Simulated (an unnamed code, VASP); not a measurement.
# GaN in VASP and in the unnamed code

The input INCAR:

```
PREC = Accurate ; ENCUT = 520
EDIFF = 1E-6 ; ISMEAR = 0
SIGMA = 0.05 ; LREAL = False
LASPH = True ; NELM = 60
ALGO = Normal ; ISIF = 2
LWAVE = False ; LCHARG = True
GGA = PE ; LELF = True
LVHAR = True ; NBANDS = 16
```

File KPOINTS:

```
regular mesh
0
Gamma
  10 10 10
```

POSCAR

```
GaN
1.0
    0.1267594092      2.2535006075      2.2535006075
    2.2535006075      0.1267594092      2.2535006075
    2.3802600167      2.3802600167      0.0000000000
Ga N
1 1
Direct
    0.0000000000      0.0000000000      0.0000000000
    0.7500000000      0.7500000000      0.7500000000
```

Input for the unnamed code:

```yaml
crystal:
  lattice:
    - [0.1267594092, 2.2535006075, 2.2535006075]
    - [2.2535006075, 0.1267594092, 2.2535006075]
    - [2.3802600167, 2.3802600167, 0.0]
  atoms:
    - { symbol: Ga, position: [0.0, 0.0, 0.0] }
    - { symbol: "N", position: [0.75, 0.75, 0.75] }
basis:
  ecutwfc: 420
kpoints:
  mp_grid: { grid: [10, 10, 10] }
hamiltonian:
  xc: pbe
scf:
  occupations: { method: gaussian, width: 0.05 }
output:
  forces: true
  stress: true
  eigenvalues: true
  write_density: true
  write_potential: true
  elf: true
  volumetric_format: npy
```

Change from the starting cell: strain +0.1125 x Voigt [0, 0, 0, 0, 0, 1], atoms carried along.

Alike in both runs: task single point; functional PBE; k mesh 10 × 10 × 10; occupations gaussian, width 0.05 eV; no spin polarisation.

```csv
,VASP,unnamed code
version,VASP 6.6.1,unnamed code
potentials or method,"VASP PAW PBE potentials, release 64 (Ga_d, N), cutoff 520 eV","scalar-relativistic, plane waves, PAW"
valence electrons in the cell,18,18
```

```tsv
	VASP	unnamed code	unnamed code less VASP
gap on the k mesh at the Fermi level (eV)	1.27	1.26	-0.003
least direct gap on the mesh (eV)	1.27	1.26	-0.003
pressure (GPa)	8.3	8.3	-0.02
traceless stress, the component that is largest in VASP (GPa)	-21.89	-21.97	-0.080
rms of the force components (eV/Å)	0.578	0.592	+0.0137
```

Atom by atom the forces differ by 0.014 eV/Å (rms over components).

Cost of the runs:

- unnamed code: 7.2 s of wall time on 1 thread of an Intel Xeon Platinum 8375C (Ice Lake), started by `dft run input.yaml --threads 1 --pin off --max-ram 2560MiB --backend cpu --events-out ev --progress --plain --runs-dir out`.

Each time is that of a single run on a host shared with other jobs, which can slow it. A time includes anything else that the run computed. The unnamed code was a development build.
